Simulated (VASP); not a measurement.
Input of a VASP 6.6.1 run:

Contents of INCAR:

```
SYSTEM = Li4GeN2
PREC = Accurate
ENCUT = 750
EDIFF = 1E-6
ISMEAR = 0
SIGMA = 0.15
LREAL = .FALSE.
LASPH = .TRUE.
NELM = 120
ALGO = Normal
ISIF = 2
LWAVE = .FALSE.
LCHARG = .FALSE.
GGA = PE
NBANDS = 27
GGA_COMPAT = .FALSE.
```

KPOINTS

```
regular mesh
0
G
  4 4 2
  0 0 0
```

File POSCAR:

```
Li4GeN2
1.0
    3.6236073555      0.0000000000      0.0000000000
   -1.8118036777      3.1381360232      0.0000000000
    0.0000000000      0.0000000000      7.7855131546
Li Ge N
4 1 2
Direct
    0.6666666667      0.3333333333      0.2469950112
    0.3333333333      0.6666666667      0.2469950112
    0.3333333333      0.6666666667      0.7530049888
    0.6666666667      0.3333333333      0.7530049888
    0.0000000000      0.0000000000      0.0000000000
    0.0000000000      0.0000000000      0.7568862202
    0.0000000000      0.0000000000      0.2431137798
```

Potentials or basis: VASP PAW PBE potentials, release 64 (Li_sv, Ge_d, N).

Run with:

```console
$ cat potpaw_PBE.64/Li_sv/POTCAR potpaw_PBE.64/Ge_d/POTCAR potpaw_PBE.64/N/POTCAR > POTCAR
$ mpirun -np 1 vasp_std > vasp.out
```

**Question.** Predict the pressure.

**Answer.** 0.1 GPa.

**Question.** Predict the band gap on the k mesh.

**Answer.** 0.70 eV (least direct gap 1.15 eV).

**Question.** Predict the largest force.

**Answer.** 0.010 eV/Å.

Stress tensor (GPa, compression positive):
```
-0.02  0.00  0.00
 0.00 -0.02  0.00
 0.00  0.00  0.47
```

Caveat: the k points lie up to 0.50 Å⁻¹ apart; the cell differs from its parent crystal (atoms taken out). A k mesh can miss the band edges.

The PBE single point behind this (7 atoms in its input) took 32 s of wall time on one MPI rank of Intel Xeon 8481C. The host was shared with other jobs, which can slow a run.
